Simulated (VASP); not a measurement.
Here is a VASP 6.6.1 calculation.

The input INCAR:

```
SYSTEM = BaTe
PREC = Accurate
ENCUT = 600
EDIFF = 1E-8
ISMEAR = 0
SIGMA = 0.01
LREAL = .False.
LASPH = .True.
NELM = 100
ALGO = Normal
ISIF = 3
LWAVE = .False.
LCHARG = .True.
GGA = PS
NBANDS = 15
IBRION = 6
NFREE = 2
POTIM = 0.015
NSW = 1
```

File KPOINTS:

```
regular mesh
0
Gamma
  6 6 6
  0 0 0
```

POSCAR

```
BaTe
1.0
    0.0000000000      3.2468371053      3.2468371053
    3.2468371053      0.0000000000      3.2468371053
    3.2468371053      3.2468371053      0.0000000000
Ba Te
1 1
Direct
    0.0000000000      0.0000000000      0.0000000000
    0.5000000000      0.5000000000      0.5000000000
```

Potentials or basis: VASP PAW PBE potentials, release 64 (Ba_sv, Te).

The run is started by

```console
$ cat potpaw_PBE.64/Ba_sv/POTCAR potpaw_PBE.64/Te/POTCAR > POTCAR
$ mpirun -np 1 vasp_std > vasp.out
```

Task: What does it give for the elastic constants C11, C12, C44?

Result: 192, 16, 6 GPa.

Task: Estimate the Voigt bulk modulus.

Result: 74 GPa.

Task: What does it give for the highest phonon frequency at Γ, LO-TO splitting left out?

Result: 137 cm⁻¹.

Clamped-ion elastic tensor (GPa):
```
192  16  16   0   0   0
 16 192  16   0   0   0
 16  16 192   0   0   0
  0   0   0   6   0   0
  0   0   0   0   6   0
  0   0   0   0   0   6
```

Pressure term: the cell is under a pressure of 10.8 GPa, the mean of the first three numbers on OUTCAR's first "in kB" line. By convention, VASP's IBRION = 6 tables give the curvature of the energy in logarithmic strain, while the moduli and stability follow from the slopes of stress against strain. In a stressed cell the two differ by the pressure in the nine constants of the upper-left block (C11, C12, …, C33). So 10.8 GPa was added to those nine, and the others, such as C44, are unchanged. That makes C11 192 GPa in place of 181, and the Voigt bulk modulus 74 GPa in place of 64.

Caveat: the cell is under stress, which shifts elastic constants; the PAW data sets were made with another functional, which shifts forces and pressure a little.

Run time: the PBEsol elastic-constant run behind this (2 atoms in its input) took 4.8 min (wall time) on one MPI rank of Intel Xeon 6975P-C (Granite Rapids). The host was shared with other jobs.
